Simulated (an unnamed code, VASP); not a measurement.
## PbO2 in VASP and in the unnamed code

```
CELL_PARAMETERS angstrom
-3.23898 3.23898 4.58061
3.23898 -3.23898 4.58061
3.23898 3.23898 -4.58061
ATOMIC_POSITIONS crystal
Pb 0.00000 0.00000 0.00000
Pb 0.25000 0.75000 0.50000
Pb 0.75000 0.25000 0.50000
O 0.53524 0.96476 0.00000
O 0.46476 0.46476 0.42951
O 0.50000 0.00000 0.50000
O 0.96476 0.53524 0.00000
O 0.03524 0.03524 0.57049
O 0.00000 0.50000 0.50000
```

Alike in both runs: task single point; functional PBE; k mesh 4 × 4 × 4; occupations gaussian, width 0.1 eV; no spin polarisation.

|  | VASP | unnamed code |
| --- | --- | --- |
| version | VASP 6.6.1 | unnamed code |
| potentials or method | VASP PAW PBE potentials, release 64 (Pb_d, O) | scalar-relativistic, plane waves, PAW |
| plane-wave cutoff (eV) | 520 | 420 |
| valence electrons in the cell | 78 | 78 |

```csv
,VASP,unnamed code,unnamed code less VASP
gap on the k mesh at the Fermi level (eV),none,none,-
pressure (GPa),-10.7,-10.7,0.00
"traceless stress, the component that is largest in VASP (GPa)",0.22,0.22,-0.003
rms of the force components (eV/Å),0.136,0.136,-0.0005
```

Atom by atom the forces differ by 0.001 eV/Å (rms over components). A gap of «none» marks a metal or a gap that the smearing closes. The functional is the same, so the differences come from potentials, cutoffs and numerics.

Spin-orbit coupling is off throughout.

Run times:

|  | VASP | unnamed code |
| --- | --- | --- |
| wall time | not given | 7.9 s |
| run on | 1 core | 1 thread |
| processor | Intel Xeon Platinum 8488C (Sapphire Rapids) | Intel Xeon Platinum 8375C (Ice Lake) |
| launch command | `mpirun -np 1 vasp_std > vasp.out` | `dft run input.yaml --threads 1 --pin off --max-ram 2560MiB --backend cpu --events-out ev --progress --plain --runs-dir out` |

Each run was timed once on a shared host, so it is rough. A run may also have computed things that aren't shown. The unnamed code was a development build. These times show the scale of the cost.
